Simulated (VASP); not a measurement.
SnSe: single point with LDA

The system is SnSe, a slab with vacuum.

```xyz
4
Lattice="4.2853 0.0000 0.0000 0.0000 4.2853 0.0000 0.0000 0.0000 10.9907" Properties=species:S:1:pos:R:3 pbc="T T T"
Sn    2.1427    0.0000    4.1740
Sn    0.0000    2.1427    6.8167
Se    2.1427    0.0000    6.8305
Se    0.0000    2.1427    4.1602
```

* Program: VASP 6.6.1
* Task: single point
* Functional: LDA
* Potentials or basis: VASP PAW LDA potentials, release 64 (Sn_d, Se)
* Cutoff: 500 eV
* k mesh: 6 × 6 × 4
* Occupations: gaussian, width 0.02 eV
* Spin: no spin polarisation

```
Largest force          : 0.030 eV/Å
Band gap on the k mesh : 1.45 eV
```

Forces on the atoms (eV/Å):
```
Sn   0.000  0.000 -0.030
Sn   0.000  0.000  0.030
Se   0.000  0.000  0.026
Se   0.000  0.000 -0.026
```

Levels at points of the mesh, in eV from the valence-band top:
| k point | band 16 | band 17 | band 18 | band 19 | band 20 | band 21 | band 22 | band 23 | band 24 | band 25 |
| --- | --- | --- | --- | --- | --- | --- | --- | --- | --- | --- |
| (0.00, 0.00, 0.00) | -3.04 | -3.04 | -1.72 | -1.72 | -0.47 | 1.85 | 3.72 | 3.96 | 4.44 | 4.44 |
| (0.50, 0.00, 0.00) | -2.33 | -1.52 | -1.52 | -0.14 | -0.14 | 1.48 | 1.48 | 2.02 | 2.02 | 3.09 |
| (0.50, 0.50, 0.00) | -4.80 | -3.22 | -3.22 | -1.67 | -1.67 | 3.74 | 3.74 | 4.67 | 4.67 | 5.14 |
| (0.00, 0.00, 0.50) | -3.04 | -3.04 | -1.72 | -1.72 | -0.47 | 1.70 | 3.72 | 4.44 | 4.44 | 4.88 |
| (0.50, 0.00, 0.50) | -2.32 | -1.52 | -1.52 | -0.14 | -0.14 | 1.48 | 1.48 | 2.02 | 2.02 | 3.02 |
| (0.50, 0.50, 0.50) | -4.80 | -3.22 | -3.22 | -1.67 | -1.67 | 3.71 | 3.71 | 4.71 | 4.71 | 5.12 |

It took 110 s on 1 thread of Intel Xeon 8481C, on a shared host, peak memory 0.31 GiB.

Caveat: there is no dipole correction, which matters where the two faces differ; spin-orbit coupling is left out, which moves the levels of the heavy elements.
